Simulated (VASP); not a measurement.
Si4P:

```
CELL_PARAMETERS angstrom
-2.06874 2.06874 5.33991
2.06874 -2.06874 5.33991
2.06874 2.06874 -5.33991
ATOMIC_POSITIONS crystal
Si 0.75000 0.25000 0.50000
Si 0.25000 0.75000 0.50000
Si 0.61422 0.61422 0.00000
Si 0.38578 0.38578 0.00000
P 0.00000 0.00000 0.00000
```

The cell was generated, and may not be a known phase.

```yaml
Program: VASP 6.6.1
Task: relaxation of cell and atoms
Functional: PBE
Potentials_or_basis: VASP PAW PBE potentials, release 64 (Si, P)
Cutoff: 600 eV
k_mesh: 6 × 6 × 6
Occupations: gaussian, width 0.1 eV
Spin: no spin polarisation
```

At the start: pressure -7.7 GPa; volume 18.28 Å³/atom.

Question: Where does the relaxation end?

Answer: Over 22 steps the energy falls by 101.9 meV/atom and the volume is 16.88 Å³/atom (-7.7 %); space group I4/mmm (No. 139, to 0.1 Å) before and after.

The path:
| step | energy change (eV) | largest force (eV/Å) | pressure (GPa) | volume (Å³) |
| --- | --- | --- | --- | --- |
| 1 | 0.0000 | 0.2464 | -7.73 | 91.41 |
| 2 | -0.3296 | 0.1613 | 1.65 | 80.21 |
| 3 | -0.3328 | 0.1017 | 0.59 | 81.06 |
| 4 | -0.3526 | 0.2991 | 0.63 | 81.32 |
| 5 | -0.3938 | 0.9553 | 1.13 | 81.99 |
| 6 | -0.2884 | 2.9030 | 2.43 | 82.84 |
| 7 | -0.3913 | 1.2208 | 1.32 | 82.15 |
| 8 | -0.3961 | 1.2022 | 1.28 | 82.26 |
| 9 | -0.4103 | 1.1609 | 1.14 | 82.59 |
| 10 | -0.4385 | 1.0832 | 0.74 | 83.24 |
| 11 | -0.4716 | 0.8630 | -0.13 | 84.47 |
| 12 | -0.4806 | 0.8422 | -0.52 | 85.02 |
| 13 | -0.4821 | 0.7317 | -1.39 | 86.04 |
| 14 | -0.4865 | 0.7990 | -0.95 | 85.53 |
| 15 | -0.5017 | 0.4425 | -0.62 | 85.17 |
| 16 | -0.5076 | 0.0714 | -0.21 | 84.76 |
| 17 | -0.5076 | 0.0576 | -0.19 | 84.75 |
| 18 | -0.5080 | 0.0580 | -0.11 | 84.68 |
| 19 | -0.5089 | 0.0599 | 0.13 | 84.47 |
| 20 | -0.5086 | 0.0636 | 0.63 | 84.06 |
| 21 | -0.5091 | 0.0615 | 0.33 | 84.31 |
| 22 | -0.5095 | 0.0360 | 0.25 | 84.39 |

Final structure:
```xyz
5
Lattice="-2.1813 2.1813 4.4339 2.1813 -2.1813 4.4339 2.1813 2.1813 -4.4339" Properties=species:S:1:pos:R:3 pbc="T T T"
Si    0.0000    2.1813    2.2169
Si    2.1813    0.0000    2.2169
Si    0.0000    0.0000    5.5688
Si    0.0000    0.0000    3.2990
P     0.0000    0.0000    0.0000
```

Caveat: an odd number of electrons without spin polarisation forces a metal; a magnetic or distorted state may lie lower.

The PBE cell relaxation behind this (5 atoms in its input) took 21 min of wall time on one MPI rank of virtual AMD Turin. The command was `mpirun -np 1 vasp_std > vasp.out`. The host was shared, so the time is rough.
